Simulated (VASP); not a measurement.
Set up this calculation in VASP 6.6.1, as the native input.

```
Task                   : single point
Functional             : PBE
Potentials or basis    : VASP PAW PBE potentials, release 64 (Sc_sv, Al, N)
Cutoff                 : 600 eV
k mesh                 : 16 × 14 × 10
Occupations            : gaussian, width 0.1 eV
Spin                   : no spin polarisation
Dipole correction      : no
Further INCAR settings : ALGO = Normal; EDIFF = 1e-06; NBANDS = 20
```

The structure of ScAlN2 lies in POSCAR:

```
ScAlN2
1.0
    2.9771910327      0.0000000000      0.0000000000
    0.0000000000      3.2413033463      0.0000000000
    0.0000000000      0.0000000000      5.3621140586
Sc Al N
1 1 2
Direct
    0.0000000000      0.0000000000      0.0000000000
    0.5000000000      0.5000000000      0.5000000000
    0.0000000000      0.5000000000      0.2629876092
    0.0000000000      0.5000000000      0.7370123908
```

These files were run (other wordings do the same):

INCAR

```
SYSTEM = ScAlN2
PREC = Accurate
ENCUT = 600
EDIFF = 1E-6
ISMEAR = 0
SIGMA = 0.1
LREAL = .False.
LASPH = .True.
NELM = 120
ALGO = Normal
ISIF = 2
LWAVE = .False.
LCHARG = .True.
GGA = PE
LELF = .True.
LVHAR = .True.
NBANDS = 20
GGA_COMPAT = .False.
```

KPOINTS

```
regular mesh
0
Gamma
  16 14 10
  0 0 0
```

Potentials or basis: VASP PAW PBE potentials, release 64 (Sc_sv, Al, N).

Run with:

```console
$ cat potpaw_PBE.64/Sc_sv/POTCAR potpaw_PBE.64/Al/POTCAR potpaw_PBE.64/N/POTCAR > POTCAR
$ mpirun -np 1 vasp_std > vasp.out
```

It gave:

| Quantity | Value |
| --- | --- |
| Pressure | 0.2 GPa |
| Largest force | 0.074 eV/Å |
| Band gap on the k mesh | zero (bands 12 and 13 overlap by 1.38 eV) |

It took 9.1 min on 1 thread of Oxide Virtual Turin-like Processor, with other jobs on the host, peak memory 0.58 GiB.
